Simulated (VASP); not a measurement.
# SiO2 (Imma) in VASP: settings compared

The runs below take SiO2 through single point, relaxation of cell and atoms, with PBEsol, BLYP, PBEsol+D4.

Program: VASP 6.6.1. These are calculated values, not measurements. Logs are shortened: lines on timing, memory, paths and dates and some standing lists are left out, and cuts for length are marked.

### Step 1. The cell of the first run

It takes space group Imma (No. 74, orthorhombic). Conventional cell: a = 5.247 Å, b = 9.554 Å, c = 8.883 Å, α = 90.00°, β = 90.00°, γ = 90.00°. Within 2.1 Å of Si (site symmetry m) lie 4 O at 1.60 to 1.61 Å. Within 2.1 Å of O (site symmetry 2/m) lie 2 Si at 1.60 Å. O (site symmetry 2) has 2 Si at 1.61 Å within 2.1 Å. O (site symmetry mm2) has 2 Si at 1.61 Å within 2.1 Å.

### Step 2. Single point, PBEsol

The input, INCAR:

```
SYSTEM = SiO2
PREC = Accurate
ENCUT = 520
EDIFF = 1E-6
ISMEAR = -1
SIGMA = 0.05
LREAL = .False.
LASPH = .True.
NELM = 100
ALGO = Normal
ISIF = 2
LWAVE = .False.
LCHARG = .False.
GGA = PS
NBANDS = 44
```

The input, KPOINTS:

```
regular mesh
0
Gamma
  6 6 6
  0 0 0
```

The input, POSCAR:

```
SiO2
1.0
   -2.6233364600      4.7767535050      4.4416747250
    2.6233364600     -4.7767535050      4.4416747250
    2.6233364600      4.7767535050     -4.4416747250
Si O
4 8
Direct
    0.2603409800      0.8449448900      0.4153960900
    0.0704512000      0.1550551100      0.9153960900
    0.7396590200      0.1550551100      0.5846039100
    0.9295488000      0.8449448900      0.0846039100
    0.5000000000      0.0000000000      0.5000000000
    0.0000000000      0.0000000000      0.0000000000
    0.7931754100      0.0000000000      0.2931754100
    0.2068245900      0.5000000000      0.2068245900
    0.2068245900      0.0000000000      0.7068245900
    0.7931754100      0.5000000000      0.7931754100
    0.8693111300      0.1193111300      0.7500000000
    0.1306888700      0.8806888700      0.2500000000
```

Potentials or basis: VASP PAW PBE potentials, release 64 (Si, O).

The run is started by

```
cat potpaw_PBE.64/Si/POTCAR potpaw_PBE.64/O/POTCAR > POTCAR
mpirun -np 1 vasp_std > vasp.out
```

OUTCAR:

```text
SYSTEM = SiO2
   PREC = Accurate
   ENCUT = 520
   EDIFF = 1E-6
   ISMEAR = -1
   LREAL = .False.
   LASPH = .True.
   NELM = 100
   ISIF = 2
   GGA = PS

 ion  position               nearest neighbor table
   1  0.260  0.845  0.415-   5 1.60   8 1.61   9 1.61  12 1.61   2 3.12   2 3.12
   2  0.070  0.155  0.915-   6 1.60   8 1.61   9 1.61  11 1.61   1 3.12   1 3.12
   3  0.740  0.155  0.585-   5 1.60   7 1.61  10 1.61  11 1.61   4 3.12   4 3.12
   4  0.930  0.845  0.085-   6 1.60  10 1.61   7 1.61  12 1.61   3 3.12   3 3.12
   5  0.500  0.000  0.500-   1 1.60   3 1.60
   6  0.000  0.000  0.000-   2 1.60   4 1.60
   7  0.793  0.000  0.293-   4 1.61   3 1.61
   8  0.207  0.500  0.207-   2 1.61   1 1.61
   9  0.207  0.000  0.707-   2 1.61   1 1.61
  10  0.793  0.500  0.793-   4 1.61   3 1.61
  11  0.869  0.119  0.750-   2 1.61   3 1.61
  12  0.131  0.881  0.250-   1 1.61   4 1.61

  LATTYP: Found a body centered orthorhombic cell.
 ALAT       =     5.2466729200
 B/A-ratio  =     1.6931395544
 C/A-ratio  =     1.8208695598

  Lattice vectors:

 A1 = (   2.6233364600,  -4.7767535050,  -4.4416747250)
 A2 = (  -2.6233364600,  -4.7767535050,   4.4416747250)
 A3 = (  -2.6233364600,   4.7767535050,  -4.4416747250)

Analysis of symmetry for initial positions (statically):
=====================================================================
 Subroutine PRICEL returns:
 Original cell was already a primitive cell.

 Routine SETGRP: Setting up the symmetry group for a
 body centered orthorhombic supercell.

 Subroutine GETGRP returns: Found  8 space group operations
 (whereof  4 operations were pure point group operations)
 out of a pool of  8 trial point group operations.

The static configuration has the point symmetry C_2h.
 The point group associated with its full space group is D_2h.

Analysis of symmetry for dynamics (positions and initial velocities):
=====================================================================
 Subroutine PRICEL returns:
 Original cell was already a primitive cell.

 Routine SETGRP: Setting up the symmetry group for a
 body centered orthorhombic supercell.

 Subroutine GETGRP returns: Found  8 space group operations
 (whereof  4 operations were pure point group operations)
 out of a pool of  8 trial point group operations.

The dynamic configuration has the point symmetry C_2h.
 The point group associated with its full space group is D_2h.

 Subroutine INISYM returns: Found  8 space group operations
 (whereof  4 operations are pure point group operations),
 and found     1 'primitive' translations

----------------------------------------------------------------------------------------

                                     Primitive cell

  volume of cell :     222.6351

  direct lattice vectors                    reciprocal lattice vectors
    -2.623336460  4.776753505  4.441674725     0.000000000  0.104673603  0.112570152
     2.623336460 -4.776753505  4.441674725     0.190596977  0.000000000  0.112570152
     2.623336460  4.776753505 -4.441674725     0.190596977  0.104673603  0.000000000

  length of vectors
     7.030486654  7.030486654  7.030486654     0.153715979  0.221357735  0.217448318

  position of ions in fractional coordinates (direct lattice)
     0.260340980  0.844944890  0.415396090
     0.070451200  0.155055110  0.915396090
     0.739659020  0.155055110  0.584603910
     0.929548800  0.844944890  0.084603910
     0.500000000  0.000000000  0.500000000
     0.000000000  0.000000000  0.000000000
     0.793175410  0.000000000  0.293175410
     0.206824590  0.500000000  0.206824590
     0.206824590  0.000000000  0.706824590
     0.793175410  0.500000000  0.793175410
     0.869311130  0.119311130  0.750000000
     0.130688870  0.880688870  0.250000000

  ion indices of the primitive-cell ions
   primitive index   ion index
                 1           1
                 2           2
                 3           3
                 4           4
                 5           5
                 6           6
                 7           7
                 8           8
                 9           9
                10          10
                11          11
                12          12

----------------------------------------------------------------------------------------

 KPOINTS: regular mesh

Automatic generation of k-mesh.
 Grid dimensions read from file:
 generate k-points for:    6    6    6

 Generating k-lattice:

  Cartesian coordinates                     Fractional coordinates (reciprocal lattice)
     0.000000000  0.017445600  0.018761692     0.166666667  0.000000000  0.000000000
     0.031766163  0.000000000  0.018761692     0.000000000  0.166666667  0.000000000
     0.031766163  0.017445600  0.000000000     0.000000000  0.000000000  0.166666667

  Length of vectors
     0.025619330  0.036892956  0.036241386

  Shift w.r.t. Gamma in fractional coordinates (k-lattice)
     0.000000000  0.000000000  0.000000000

 Subroutine IBZKPT returns following result:
 ===========================================

 Found     46 irreducible k-points:

 Following reciprocal coordinates:
            Coordinates               Weight
  0.000000  0.000000  0.000000      1.000000
  0.166667 -0.000000  0.000000      4.000000
  0.333333 -0.000000  0.000000      4.000000
  0.500000 -0.000000  0.000000      2.000000
 -0.000000  0.166667  0.000000      4.000000
  0.166667  0.166667  0.000000      8.000000
[... 16 lines left out ...]
 -0.166667  0.166667  0.166667      2.000000
  0.166667  0.333333  0.166667      4.000000
 [... further k-points ...]
   k-points           NKPTS =     46   k-points in BZ     NKDIM =     46   number of bands    NBANDS=     44
   number of dos      NEDOS =    301   number of ions     NIONS =     12
   total plane-waves  NPLWV = 157464
   dimension x,y,z NGX =    54 NGY =   54 NGZ =   54
   dimension x,y,z NGXF=   108 NGYF=  108 NGZF=  108
   ions per type =               4   8
   NGX,Y,Z   is equivalent  to a cutoff of  12.77, 12.77, 12.77 a.u.
   NGXF,Y,Z  is equivalent  to a cutoff of  25.54, 25.54, 25.54 a.u.
 SYSTEM =  SiO2
   PREC   = accura    normal or accurate (medium, high low for compatibility)
   ISTART =      0    job   : 0-new  1-cont  2-samecut
   ICHARG =      2    charge: 1-file 2-atom 10-const
   ISPIN  =      1    spin polarized calculation?
   LNONCOLLINEAR =      F non collinear calculations
   LSORBIT =      F    spin-orbit coupling
   LASPH  =      T    aspherical Exc in radial PAW
   ENCUT  =  520.0 eV  38.22 Ry    6.18 a.u.  13.07 13.07 13.07*2*pi/ulx,y,z
   NELM   =    100;   NELMIN=  2; NELMDL= -5     # of ELM steps
   EDIFF  = 0.1E-05   stopping-criterion for ELM
   LREAL  =      F    real-space projection
   EDIFFG = 0.1E-04   stopping-criterion for IOM
   NSW    =      0    number of steps for IOM
   IBRION =     -1    ionic relax: 0-MD 1-quasi-New 2-CG
   NFREE  =      0    steps in history (QN), initial steepest desc. (CG)
   ISIF   =      2    stress and relaxation
   ISYM   =      2    0-nonsym 1-usesym 2-fastsym
   POTIM  = 0.5000    time-step for ionic-motion
   TEBEG  =    0.0;   TEEND  =   0.0 temperature during run
   PSTRESS=    0.0 pullay stress
   NELECT =      64.0000    total number of electrons
   NUPDOWN=      -1.0000    fix difference up-down
   EMIN   =  10.00;   EMAX   =-10.00  energy-range for DOS
   EFERMI =   0.00;   METHOD = LEGACY
   ISMEAR =    -1;   SIGMA  =   0.05  broadening in eV -4-tet -1-fermi 0-gaus
   EFERMI_NEDOS =   21; number of points for ismear=-14 and -15
   IALGO  =     38    algorithm
   IMIX   =      4    mixing-type and parameters
     AMIX     =   0.40;   BMIX     =  1.00
     AMIX_MAG =   1.60;   BMIX_MAG =  1.00
  volume/ion in A,a.u.               =      18.55       125.20
  Fermi-wavevector in a.u.,A,eV,Ry     =   1.080447  2.041750 15.882987  1.167367
  Thomas-Fermi vector in A             =   2.216439
   LORBIT       =      0    0 simple, 1 ext, 2 COOP (PROOUT), +10 PAW based schemes
   GGA     = PS    functional components
   LHFCALC =     F    Hartree Fock is set to
   AEXX    =    0.0000 exact exchange contribution
   IVDW    =     0    specifies the selected vdW correction
   LEPSILON=     F    determine dielectric tensor
   LRPA    =     F    only Hartree local field effects (RPA)
 non-spin polarized calculation
  energy-cutoff  :      520.00
  volume of cell :      222.64
 maximum number of plane-waves:      6052
 NGX is ok and might be reduce to    54

 number of electron      64.0000004 magnetization

 Free energy of the ion-electron system (eV)
  ---------------------------------------------------
  ext. energy  EPLUGINS =         0.00000000
  ---------------------------------------------------
  free energy    TOTEN  =       -98.59450191 eV

  energy without entropy =      -98.59450191  energy(sigma->0) =      -98.59450191

 E-fermi :  -0.4815     XC(G=0):  -7.0218

 val. band max:       -1.5558773091   @ k =   0.0000   0.0000   0.0000
 cond. band min:       4.0071988994   @ k =   0.0000   0.0000   0.0000
 fundamental gap:      5.5630762085
 Fermi energy:        -0.4815313741

 k-point     1 :       0.0000    0.0000    0.0000
  band No.  band energies     occupation
      1     -21.0184      2.00000
      2     -20.0940      2.00000
      3     -19.6214      2.00000
      4     -19.5336      2.00000
      5     -18.9947      2.00000
      6     -18.9408      2.00000
[... 36 lines left out ...]
     43       8.8101      0.00000
     44       9.1206      0.00000
[... 1040 lines left out ...]
      4     -19.6596      2.00000
      5     -18.9682      2.00000
      6     -18.9505      2.00000
[... 36 lines left out ...]
     43       9.4872      0.00000
     44       9.6813      0.00000

 [... further k-points ...]

------------------------ aborting loop because EDIFF is reached ----------------------------------------

  FORCE on cell =-STRESS in cart. coord.  units (eV):
  Direction    XX          YY          ZZ          XY          YZ          ZX
  --------------------------------------------------------------------------------------
  -------------------------------------------------------------------------------------
  Total        2.8797405      2.8157624      2.9446858      0.0000000     -0.0000000      0.0000000
  in kB       20.7238462     20.2634324     21.1912206      0.0000000     -0.0000000      0.0000000
  external PRESSURE =      20.7261664 kB  Pullay stress =       0.0000000 kB

 VOLUME and BASIS-vectors are now :
 -----------------------------------------------------------------------------
  energy-cutoff  :      520.00
  volume of cell :      222.64
      direct lattice vectors                 reciprocal lattice vectors
    -2.623336460  4.776753505  4.441674725     0.000000000  0.104673603  0.112570152
     2.623336460 -4.776753505  4.441674725     0.190596977  0.000000000  0.112570152
     2.623336460  4.776753505 -4.441674725     0.190596977  0.104673603  0.000000000

 POSITION                                       TOTAL-FORCE (eV/Angst)
 -----------------------------------------------------------------------------------
      2.62334     -0.80826      3.06427        -0.000000     -0.076318     -0.041638
      2.62334      3.96849     -3.06427        -0.000000     -0.076318      0.041638
      0.00000      5.58502      1.37741         0.000000      0.076318      0.041638
     -0.00000      0.80826      7.50594         0.000000      0.076318     -0.041638
      0.00000      4.77675      0.00000         0.000000     -0.000000      0.000000
      0.00000      0.00000      0.00000         0.000000     -0.000000      0.000000
     -1.31167      5.18923      2.22084        -0.000000     -0.205004      0.000000
      1.31167     -0.41248      2.22084         0.000000      0.205004      0.000000
      1.31167      4.36428     -2.22084         0.000000      0.205004      0.000000
      1.31167      5.18923      2.22084        -0.000000     -0.205004      0.000000
     -0.00000      7.16513      1.05988        -0.000000     -0.000000     -0.162256
      2.62334     -2.38838      3.38179         0.000000      0.000000      0.162256
 -----------------------------------------------------------------------------------
    total drift:                               -0.000000     -0.000000      0.000000

  FREE ENERGIE OF THE ION-ELECTRON SYSTEM (eV)
  ---------------------------------------------------
  free  energy   TOTEN  =       -98.5945019147 eV

  energy  without entropy=      -98.5945019146  energy(sigma->0) =      -98.59450191
```

Run time: 19 min. Hardware: 1 thread of Intel Xeon Platinum 8259CL at 2.50GHz (Skylake/Cascade Lake), shared host; peak memory 0.56 GiB.

What came out:

- Free energy: -98.5945 eV
- Pressure: 2.1 GPa
- Largest force: 0.205 eV/Å
- Band gap on the k mesh: 5.56 eV

Forces in eV/Å, atoms in the order of the input:
```
Si   0.000 -0.076 -0.042
Si   0.000 -0.076  0.042
Si   0.000  0.076  0.042
Si   0.000  0.076 -0.042
O    0.000  0.000  0.000
O    0.000  0.000  0.000
O    0.000 -0.205  0.000
O    0.000  0.205  0.000
O    0.000  0.205  0.000
O    0.000 -0.205  0.000
O    0.000  0.000 -0.162
O    0.000  0.000  0.162
```

Levels at points of the mesh, in eV from the valence-band top:
```tsv
k point	band 28	band 29	band 30	band 31	band 32	band 33	band 34	band 35	band 36	band 37
(0.00, 0.00, 0.00)	-1.24	-1.06	-0.72	-0.42	0.00	5.56	8.60	8.71	8.87	9.19
(0.50, 0.00, 0.00)	-1.21	-0.56	-0.53	-0.31	-0.14	6.54	7.05	8.56	9.07	9.21
(0.00, 0.50, 0.00)	-1.37	-0.89	-0.85	-0.73	-0.20	7.69	7.94	8.49	8.55	9.37
(0.50, 0.50, 0.00)	-1.45	-0.98	-0.98	-0.39	-0.39	7.77	7.77	8.99	8.99	9.18
(0.50, 0.50, 0.50)	-1.35	-0.56	-0.23	-0.20	-0.02	7.49	7.53	7.88	7.93	8.73
```

Caveat: the PAW data sets were made with another functional, which shifts forces and pressure a little. A k mesh can miss the band edges.

(Continued in part 2 of 2.)
